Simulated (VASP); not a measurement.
# LiTlS2 (P-4m2) in VASP: single point with HSE06

Aim: the single point of LiTlS2 with HSE06.

Program: VASP 6.6.1. These are calculated values, not measurements. Logs are shortened: lines on timing, memory, paths and dates and some standing lists are left out, and cuts for length are marked.

### Step 1. The cell of the first run

Symmetry: P-4m2, No. 115, tetragonal system. The conventional cell has a = 4.067 Å, b = 4.067 Å, c = 5.719 Å, α = 90.00°, β = 90.00°, γ = 90.00°. Within 3.2 Å of Li (site symmetry -4m2) lie 4 S at 2.42 Å. S (site symmetry 2mm) has 2 Li at 2.42 Å and 2 Tl at 2.55 Å within 3.2 Å. Tl (site symmetry -4m2) has 4 S at 2.55 Å within 3.4 Å.

### Step 2. Single point, HSE06

Input file POSCAR:

```
LiTlS2
1.0
    4.0667718546      0.0000000000      0.0000000000
    0.0000000000      4.0667718546      0.0000000000
    0.0000000000      0.0000000000      5.7187778110
Li S Tl
1 2 1
Direct
    0.0000000000      0.0000000000      0.0000000000
    0.0000000000      0.5000000000      0.2309016903
    0.5000000000      0.0000000000      0.7690983097
    0.5000000000      0.5000000000      0.5000000000
```

Input file INCAR.step1:

```
SYSTEM = LiTlS2
ALGO = Normal
EDIFF = 1E-5
ENCUT = 520
GGA = PE
ISIF = 2
ISMEAR = 1
LASPH = .True.
LCHARG = .False.
LREAL = .False.
LWAVE = .True.
NBANDS = 22
NELM = 100
PREC = Accurate
SIGMA = 0.05
```

Input file INCAR.step2:

```
SYSTEM = LiTlS2
ALGO = Normal
EDIFF = 1E-6
ENCUT = 520
GGA = PE
HFSCREEN = 0.2079
ISIF = 2
ISMEAR = 1
ISTART = 1
LASPH = .True.
LCHARG = .False.
LHFCALC = .True.
LREAL = .False.
LWAVE = .False.
NBANDS = 22
NELM = 100
PREC = Accurate
PRECFOCK = Normal
SIGMA = 0.05
```

Input file KPOINTS:

```
k-points
0
Gamma
  4 4 2
  0 0 0
```

Potentials or basis: VASP PAW PBE potentials, release 64 (Li_sv, S, Tl_d).

Started as:

```sh
cat potpaw_PBE.64/Li_sv/POTCAR potpaw_PBE.64/S/POTCAR potpaw_PBE.64/Tl_d/POTCAR > POTCAR
cp INCAR.step1 INCAR
mpirun -np 1 vasp_std > vasp.out
cp INCAR.step2 INCAR
mpirun -np 1 vasp_std > vasp.out
```

OUTCAR:

```text
SYSTEM = LiTlS2
   EDIFF = 1E-6
   ENCUT = 520
   GGA = PE
   HFSCREEN = 0.2079
   ISIF = 2
   ISMEAR = 1
   ISTART = 1
   LASPH = .True.
   LHFCALC = .True.
   LREAL = .False.
   NELM = 100
   PREC = Accurate
   PRECFOCK = Normal

 ion  position               nearest neighbor table
   1  0.000  0.000  0.000-   2 2.42   3 2.42   2 2.42   3 2.42
   2  0.000  0.500  0.231-   1 2.42   1 2.42   4 2.55   4 2.55
   3  0.500  0.000  0.769-   1 2.42   1 2.42   4 2.55   4 2.55
   4  0.500  0.500  0.500-   2 2.55   3 2.55   3 2.55   2 2.55

  LATTYP: Found a simple tetragonal cell.
 ALAT       =     4.0667718546
 C/A-ratio  =     1.4062204656

  Lattice vectors:

 A1 = (   4.0667718546,   0.0000000000,   0.0000000000)
 A2 = (   0.0000000000,   4.0667718546,   0.0000000000)
 A3 = (   0.0000000000,   0.0000000000,   5.7187778110)

Analysis of symmetry for initial positions (statically):
=====================================================================
 Subroutine PRICEL returns:
 Original cell was already a primitive cell.

 Routine SETGRP: Setting up the symmetry group for a
 simple tetragonal supercell.

 Subroutine GETGRP returns: Found  8 space group operations
 (whereof  8 operations were pure point group operations)
 out of a pool of 16 trial point group operations.

The static configuration has the point symmetry D_2d.

Analysis of symmetry for dynamics (positions and initial velocities):
=====================================================================
 Subroutine PRICEL returns:
 Original cell was already a primitive cell.

 Routine SETGRP: Setting up the symmetry group for a
 simple tetragonal supercell.

 Subroutine GETGRP returns: Found  8 space group operations
 (whereof  8 operations were pure point group operations)
 out of a pool of 16 trial point group operations.

The dynamic configuration has the point symmetry D_2d.

 Subroutine INISYM returns: Found  8 space group operations
 (whereof  8 operations are pure point group operations),
 and found     1 'primitive' translations

----------------------------------------------------------------------------------------

                                     Primitive cell

  volume of cell :      94.5808

  direct lattice vectors                    reciprocal lattice vectors
     4.066771855  0.000000000  0.000000000     0.245895279  0.000000000  0.000000000
     0.000000000  4.066771855  0.000000000     0.000000000  0.245895279  0.000000000
     0.000000000  0.000000000  5.718777811     0.000000000  0.000000000  0.174862538

  length of vectors
     4.066771855  4.066771855  5.718777811     0.245895279  0.245895279  0.174862538

  position of ions in fractional coordinates (direct lattice)
     0.000000000  0.000000000  0.000000000
     0.000000000  0.500000000  0.230901690
     0.500000000  0.000000000  0.769098310
     0.500000000  0.500000000  0.500000000

  ion indices of the primitive-cell ions
   primitive index   ion index
                 1           1
                 2           2
                 3           3
                 4           4

----------------------------------------------------------------------------------------

 KPOINTS: k-points

Automatic generation of k-mesh.
 Grid dimensions read from file:
 generate k-points for:    4    4    2

 Generating k-lattice:

  Cartesian coordinates                     Fractional coordinates (reciprocal lattice)
     0.061473820  0.000000000  0.000000000     0.250000000  0.000000000  0.000000000
     0.000000000  0.061473820  0.000000000     0.000000000  0.250000000  0.000000000
     0.000000000  0.000000000  0.087431269     0.000000000  0.000000000  0.500000000

  Length of vectors
     0.061473820  0.061473820  0.087431269

  Shift w.r.t. Gamma in fractional coordinates (k-lattice)
     0.000000000  0.000000000  0.000000000

 Subroutine IBZKPT returns following result:
 ===========================================

 Found     12 irreducible k-points:

 Following reciprocal coordinates:
            Coordinates               Weight
  0.000000  0.000000  0.000000      1.000000
  0.250000  0.000000  0.000000      4.000000
  0.500000  0.000000  0.000000      2.000000
  0.250000  0.250000  0.000000      4.000000
  0.500000  0.250000  0.000000      4.000000
  0.500000  0.500000  0.000000      1.000000
  0.000000  0.000000  0.500000      1.000000
  0.250000  0.000000  0.500000      4.000000
  0.500000  0.000000  0.500000      2.000000
  0.250000  0.250000  0.500000      4.000000
  0.500000  0.250000  0.500000      4.000000
  0.500000  0.500000  0.500000      1.000000
   k-points           NKPTS =     12   k-points in BZ     NKDIM =     32   number of bands    NBANDS=     22
   number of dos      NEDOS =    301   number of ions     NIONS =      4
   total plane-waves  NPLWV =  43200
   dimension x,y,z NGX =    30 NGY =   30 NGZ =   48
   dimension x,y,z NGXF=    60 NGYF=   60 NGZF=   96
   ions per type =               1   2   1
   NGX,Y,Z   is equivalent  to a cutoff of  12.26, 12.26, 13.95 a.u.
   NGXF,Y,Z  is equivalent  to a cutoff of  24.53, 24.53, 27.91 a.u.
 SYSTEM =  LiTlS2
   PREC   = accura    normal or accurate (medium, high low for compatibility)
   ISTART =      1    job   : 0-new  1-cont  2-samecut
   ICHARG =      0    charge: 1-file 2-atom 10-const
   ISPIN  =      1    spin polarized calculation?
   LNONCOLLINEAR =      F non collinear calculations
   LSORBIT =      F    spin-orbit coupling
   LASPH  =      T    aspherical Exc in radial PAW
   ENCUT  =  520.0 eV  38.22 Ry    6.18 a.u.   7.56  7.56 10.63*2*pi/ulx,y,z
   NELM   =    100;   NELMIN=  2; NELMDL=  0     # of ELM steps
   EDIFF  = 0.1E-05   stopping-criterion for ELM
   LREAL  =      F    real-space projection
   EDIFFG = 0.1E-04   stopping-criterion for IOM
   NSW    =      0    number of steps for IOM
   IBRION =     -1    ionic relax: 0-MD 1-quasi-New 2-CG
   NFREE  =      0    steps in history (QN), initial steepest desc. (CG)
   ISIF   =      2    stress and relaxation
   ISYM   =      3    0-nonsym 1-usesym 2-fastsym
   POTIM  = 0.5000    time-step for ionic-motion
   TEBEG  =    0.0;   TEEND  =   0.0 temperature during run
   PSTRESS=    0.0 pullay stress
   NELECT =      28.0000    total number of electrons
   NUPDOWN=      -1.0000    fix difference up-down
   EMIN   =  10.00;   EMAX   =-10.00  energy-range for DOS
   EFERMI =   0.00;   METHOD = LEGACY
   ISMEAR =     1;   SIGMA  =   0.05  broadening in eV -4-tet -1-fermi 0-gaus
   EFERMI_NEDOS =   21; number of points for ismear=-14 and -15
   IALGO  =     38    algorithm
   IMIX   =      1    mixing-type and parameters
     AMIX     =   0.40;   BMIX     =  1.00
     AMIX_MAG =   1.60;   BMIX_MAG =  1.00
  volume/ion in A,a.u.               =      23.65       159.57
  Fermi-wavevector in a.u.,A,eV,Ry     =   1.091088  2.061858 16.197377  1.190474
  Thomas-Fermi vector in A             =   2.227326
   LORBIT       =      0    0 simple, 1 ext, 2 COOP (PROOUT), +10 PAW based schemes
   GGA     = PE    functional components
   LHFCALC =     T    Hartree Fock is set to
   PRECFOCK=normal    Normal, Fast or Accurate (Low or Medium for compatibility)
   ENCUT4O =  -1.0   cutoff for four orbital integrals eV
   NKREDX  =     1    reduce k-point grid by
   NKREDY  =     1    reduce k-point grid by
   NKREDZ  =     1    reduce k-point grid by
   AEXX    =    0.2500 exact exchange contribution
   HFSCREEN=    0.2079 screening length (either q_TF or 0.3 A-1)
   HFSCREENC=   0.2079 screening length for correlation (either q_TF or 0.3 A-1)
   ENCUTFOCK=  -1.0 apply spherical cutoff to Coloumb kernel
   IVDW    =     0    specifies the selected vdW correction
   LEPSILON=     F    determine dielectric tensor
   LRPA    =     F    only Hartree local field effects (RPA)
 non-spin polarized calculation
 Methfessel and Paxton  Order N= 1 SIGMA  =   0.05
  energy-cutoff  :      520.00
  volume of cell :       94.58
 maximum number of plane-waves:      2566
  NGX = 24; NGY = 24; NGZ = 32

 number of electron      27.9999990 magnetization

 Free energy of the ion-electron system (eV)
  ---------------------------------------------------
  ext. energy  EPLUGINS =         0.00000000
  ---------------------------------------------------
  free energy    TOTEN  =       -17.71641902 eV

  energy without entropy =      -17.71660022  energy(sigma->0) =      -17.71647942

 E-fermi :   1.6415     XC(G=0):  -7.1785

 val. band max:        1.5993688074   @ k =   0.0000   0.0000   0.0000
 cond. band min:       3.3975454899   @ k =   0.0000   0.0000   0.0000
 fundamental gap:      1.7981766825
 Fermi energy:         1.6414622883

 k-point     1 :       0.0000    0.0000    0.0000
  band No.  band energies     occupation
      1     -45.3562      2.00000
      2     -11.7772      2.00000
      3     -11.5328      2.00000
      4     -10.2196      2.00000
      5     -10.2196      2.00000
      6     -10.0661      2.00000
[... 14 lines left out ...]
     21      12.7112      0.00000
     22      14.3482      0.00000

 k-point     2 :       0.2500    0.0000    0.0000
  band No.  band energies     occupation
      1     -45.3561      2.00000
      2     -11.6854      2.00000
      3     -11.5378      2.00000
      4     -10.2141      2.00000
      5     -10.1018      2.00000
      6      -9.9567      2.00000
[... 14 lines left out ...]
     21      12.2089      0.00000
     22      12.5380      0.00000

 k-point     3 :       0.5000    0.0000    0.0000
  band No.  band energies     occupation
      1     -45.3560      2.00000
      2     -11.6223      2.00000
      3     -11.5374      2.00000
      4     -10.2084      2.00000
      5     -10.0618      2.00000
      6      -9.9808      2.00000
[... 14 lines left out ...]
     21      11.4350      0.00000
     22      11.9141      0.00000

 k-point     4 :       0.2500    0.2500    0.0000
  band No.  band energies     occupation
      1     -45.3560      2.00000
      2     -11.6213      2.00000
      3     -11.5378      2.00000
      4     -10.1832      2.00000
      5     -10.0412      2.00000
      6      -9.9879      2.00000
[... 14 lines left out ...]
     21      11.4552      0.00000
     22      11.7286      0.00000

 k-point     5 :       0.5000    0.2500    0.0000
  band No.  band energies     occupation
      1     -45.3558      2.00000
      2     -11.5844      2.00000
      3     -11.5320      2.00000
      4     -10.1399      2.00000
      5     -10.0199      2.00000
      6     -10.0128      2.00000
[... 14 lines left out ...]
     21      12.5779      0.00000
     22      12.9427      0.00000

 k-point     6 :       0.5000    0.5000    0.0000
  band No.  band energies     occupation
      1     -45.3557      2.00000
      2     -11.5459      2.00000
      3     -11.5459      2.00000
      4     -10.0574      2.00000
      5     -10.0397      2.00000
      6      -9.9847      2.00000
[... 14 lines left out ...]
     21      14.1603      0.00000
     22      14.1603      0.00000

 k-point     7 :       0.0000    0.0000    0.5000
  band No.  band energies     occupation
      1     -45.3563      2.00000
      2     -11.6976      2.00000
      3     -11.4944      2.00000
      4     -10.2231      2.00000
      5     -10.2231      2.00000
      6     -10.0574      2.00000
[... 14 lines left out ...]
     21      11.0098      0.00000
     22      12.1478      0.00000

 k-point     8 :       0.2500    0.0000    0.5000
  band No.  band energies     occupation
      1     -45.3561      2.00000
      2     -11.6649      2.00000
      3     -11.5005      2.00000
      4     -10.2171      2.00000
      5     -10.0623      2.00000
      6      -9.9521      2.00000
[... 14 lines left out ...]
     21      11.1700      0.00000
     22      11.3848      0.00000

 k-point     9 :       0.5000    0.0000    0.5000
  band No.  band energies     occupation
      1     -45.3559      2.00000
      2     -11.6388      2.00000
      3     -11.5171      2.00000
      4     -10.2108      2.00000
      5     -10.0395      2.00000
      6      -9.9804      2.00000
[... 14 lines left out ...]
     21      11.2630      0.00000
     22      11.6341      0.00000

 k-point    10 :       0.2500    0.2500    0.5000
  band No.  band energies     occupation
      1     -45.3560      2.00000
      2     -11.6293      2.00000
      3     -11.5120      2.00000
      4     -10.1852      2.00000
      5     -10.0203      2.00000
      6      -9.9871      2.00000
[... 14 lines left out ...]
     21      11.0131      0.00000
     22      11.8821      0.00000

 k-point    11 :       0.5000    0.2500    0.5000
  band No.  band energies     occupation
      1     -45.3558      2.00000
      2     -11.6006      2.00000
      3     -11.5320      2.00000
      4     -10.1411      2.00000
      5     -10.0191      2.00000
      6      -9.9982      2.00000
[... 14 lines left out ...]
     21      11.6564      0.00000
     22      12.5439      0.00000

 k-point    12 :       0.5000    0.5000    0.5000
  band No.  band energies     occupation
      1     -45.3556      2.00000
      2     -11.5618      2.00000
      3     -11.5618      2.00000
      4     -10.0565      2.00000
      5     -10.0403      2.00000
      6      -9.9758      2.00000
[... 14 lines left out ...]
     21      10.9536      0.00000
     22      12.6406      0.00000

------------------------ aborting loop because EDIFF is reached ----------------------------------------

  FORCE on cell =-STRESS in cart. coord.  units (eV):
  Direction    XX          YY          ZZ          XY          YZ          ZX
  --------------------------------------------------------------------------------------
  -------------------------------------------------------------------------------------
  Total       -0.3201041     -0.3201041     -0.4623548      0.0000000     -0.0000000      0.0000000
  in kB       -5.4224935     -5.4224935     -7.8321878      0.0000000     -0.0000000      0.0000000
  external PRESSURE =      -6.2257249 kB  Pullay stress =       0.0000000 kB

 VOLUME and BASIS-vectors are now :
 -----------------------------------------------------------------------------
  energy-cutoff  :      520.00
  volume of cell :       94.58
      direct lattice vectors                 reciprocal lattice vectors
     4.066771855  0.000000000  0.000000000     0.245895279  0.000000000  0.000000000
     0.000000000  4.066771855  0.000000000     0.000000000  0.245895279  0.000000000
     0.000000000  0.000000000  5.718777811     0.000000000  0.000000000  0.174862538

 POSITION                                       TOTAL-FORCE (eV/Angst)
 -----------------------------------------------------------------------------------
      0.00000      0.00000      0.00000        -0.000000      0.000000      0.000000
      0.00000      2.03339      1.32048        -0.000000      0.000000      0.169011
      2.03339      0.00000      4.39830        -0.000000      0.000000     -0.169011
      2.03339      2.03339      2.85939         0.000000      0.000000      0.000000
 -----------------------------------------------------------------------------------
    total drift:                                0.000002     -0.000001      0.000018

  FREE ENERGIE OF THE ION-ELECTRON SYSTEM (eV)
  ---------------------------------------------------
  free  energy   TOTEN  =       -17.7164190246 eV

  energy  without entropy=      -17.7166002154  energy(sigma->0) =      -17.71647942
```

It took 17 min on 1 thread of AMD EPYC 7R43 (Zen 3), shared host; peak memory 0.3 GiB.

Results:

```yaml
Free_energy: -17.7164 eV
Largest_force: 0.169 eV/Å
Band_gap_on_the_k_mesh: 1.80 eV
```

Forces on the atoms (eV/Å):
```
Li   0.000  0.000  0.000
S    0.000  0.000  0.169
S    0.000  0.000 -0.169
Tl   0.000  0.000  0.000
```

Levels at points of the mesh, in eV from the valence-band top:
| k point | band 11 | band 12 | band 13 | band 14 | band 15 | band 16 | band 17 | band 18 |
| --- | --- | --- | --- | --- | --- | --- | --- | --- |
| (0.00, 0.00, 0.00) | -1.80 | -0.15 | 0.00 | 0.00 | 1.80 | 4.64 | 6.89 | 7.61 |
| (0.50, 0.00, 0.00) | -2.07 | -1.72 | -0.90 | -0.59 | 3.67 | 6.99 | 7.02 | 7.96 |
| (0.50, 0.50, 0.00) | -2.17 | -1.79 | -1.79 | -1.29 | 3.15 | 4.64 | 4.64 | 8.17 |
| (0.00, 0.00, 0.50) | -1.26 | -1.26 | -0.72 | -0.72 | 3.42 | 4.89 | 6.55 | 8.51 |
| (0.50, 0.00, 0.50) | -0.83 | -0.79 | -0.60 | -0.58 | 2.27 | 6.53 | 7.44 | 7.88 |
| (0.50, 0.50, 0.50) | -2.13 | -2.13 | -1.87 | -1.67 | 4.65 | 6.61 | 6.61 | 8.90 |

Caveat: the k points lie up to 0.55 Å⁻¹ apart; the cutoff is under 1.25 times the usual one of these potentials, so pressure, stress and relaxed cells hold a basis-set (Pulay) error; the PAW data sets were made with another functional, which shifts forces and pressure a little; spin-orbit coupling is left out, which moves the levels of the heavy elements. A k mesh can miss the band edges.
